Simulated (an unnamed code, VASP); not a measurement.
## AlAs: VASP beside the unnamed code

INCAR

```
PREC = Accurate ; ENCUT = 500
EDIFF = 1E-6 ; ISMEAR = -1
SIGMA = 0.05 ; LREAL = F
LASPH = T ; NELM = 120
ALGO = Normal ; ISIF = 2
LWAVE = F ; LCHARG = F
GGA = B5 ; ALDAX = 1.0
AGGAX = 1.0 ; AGGAC = 1.0
ALDAC = 0.0 ; IVDW = 13
VDW_S6 = 1.0 ; VDW_S8 = 2.34076671
VDW_A1 = 0.44488865 ; VDW_A2 = 4.0933009
NBANDS = 11 ; GGA_COMPAT = F
```

File KPOINTS:

```
Automatic mesh
0
Gamma
  8 8 8
```

POSCAR

```
AlAs
1.0
    0.0000000000      2.8676463766      2.8676463766
    2.8676463766      0.0000000000      2.8676463766
    2.8676463766      2.8676463766      0.0000000000
As Al
1 1
Direct
    0.7500000000      0.7500000000      0.7500000000
    0.0000000000      0.0000000000      0.0000000000
```

Contents of input.yaml:

```yaml
crystal:
  lattice:
    - [0.0, 2.8676463766, 2.8676463766]
    - [2.8676463766, 0.0, 2.8676463766]
    - [2.8676463766, 2.8676463766, 0.0]
  atoms:
    - { symbol: As, position: [0.75, 0.75, 0.75] }
    - { symbol: Al, position: [0.0, 0.0, 0.0] }
hamiltonian:
  xc: blyp
  pseudopotentials: { kind: paw }
  dispersion: d4
kpoints:
  mp_grid: { grid: [8, 8, 8] }
scf:
  occupations: { method: fermi_dirac, width: 0.05 }
output:
  forces: true
  stress: true
  eigenvalues: true
```

Alike in both runs: task single point; functional BLYP; dispersion D4; k mesh 8 × 8 × 8; occupations fermi-dirac, width 0.05 eV; no spin polarisation.

|  | VASP | unnamed code |
| --- | --- | --- |
| version | VASP 6.6.1 | unnamed code |
| potentials or method | VASP PAW PBE potentials, release 64 (As, Al) | unnamed-code PAW |
| plane-wave cutoff (eV) | 500 | 420 |
| valence electrons in the cell | 8 | 18 |

The unnamed code gave:

```
gap on the k mesh at the Fermi level (eV) : 1.76
least direct gap on the mesh (eV)         : 1.76
pressure (GPa)                            : -2.6
```

**Question.** Estimate VASP's values.

**Answer.** gap on the k mesh at the Fermi level (eV): 1.75; least direct gap on the mesh (eV): 1.79; pressure (GPa): -2.3.

VASP's potentials were made for PBE, not for BLYP. VASP's potentials hold 8 valence electrons a cell and the unnamed code's 18, so a difference there can come from the potentials and not from the codes.

Cost of the runs:

|  | VASP | unnamed code |
| --- | --- | --- |
| wall time | not given | 3.1 s |
| run on | 1 core | 2 threads |
| processor | Intel Xeon 8259CL | Intel Xeon at 2.5 GHz (Skylake/Cascade Lake) |
| launch command | `mpirun -np 1 vasp_std > vasp.out` | `dft run input.yaml --threads 2 --pin off --max-ram 5120MiB --backend cpu --events-out ev --progress --plain --runs-dir out` |

Each time is that of a single run on a host shared with other jobs, which can slow it. A time includes anything else that the run computed. The unnamed code was a development build. These times show the scale of the cost.
